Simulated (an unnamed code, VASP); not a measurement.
## InP: VASP beside the unnamed code

```
In P
1.0
     4.15650    0.00000    0.00000
     0.00000    5.87818    0.00000
     0.00000    0.00000   25.39126
In P
6 6
Direct
  0.50000 0.44589 0.31356
  0.00000 0.01794 0.37295
  0.50000 0.51605 0.46137
  0.00000 0.01605 0.53863
  0.50000 0.51795 0.62705
  0.00000 0.94590 0.68644
  0.00000 0.23765 0.28600
  0.50000 0.76824 0.37872
  0.00000 0.26422 0.45699
  0.50000 0.76422 0.54301
  0.00000 0.26824 0.62128
  0.50000 0.73765 0.71400
```

Alike in both runs: functional PBEsol; k mesh 8 × 6 × 1; occupations gaussian, width 0.05 eV; no spin polarisation.

The unnamed code relaxed the structure, and its values are those at the end. VASP's run is a single point on that final structure, the one shown.

|  | VASP | unnamed code |
| --- | --- | --- |
| version | VASP 6.6.1 | unnamed code |
| potentials or method | VASP PAW PBE potentials, release 64 (In_d, P) | scalar-relativistic, plane waves, PAW |
| plane-wave cutoff (eV) | 520 | 420 |
| valence electrons in the cell | 108 | 108 |

VASP gave:

* gap on the k mesh at the Fermi level (eV): 1.08
* least direct gap on the mesh (eV): 1.08
* rms of the force components (eV/Å): 0.004

Which values does the unnamed code return?

gap on the k mesh at the Fermi level (eV): 1.07; least direct gap on the mesh (eV): 1.07; rms of the force components (eV/Å): 0.002.

VASP's potentials were made for PBE, not for PBEsol. The functional is the same, so the differences come from potentials, cutoffs and numerics. The unnamed code's warnings: xc potential rough in thin density.

Run times:

- unnamed code: 16 min of wall time on 1 thread of an Intel Xeon at 2.7 GHz, started by `dft run input.yaml --threads 1 --pin off --max-ram 2560MiB --backend cpu --events-out ev --progress --plain --runs-dir out`.

Each time is that of a single run on a shared host, so it is rough. The unnamed code's time covers its whole relaxation, of 6 steps. The unnamed code was a development build.
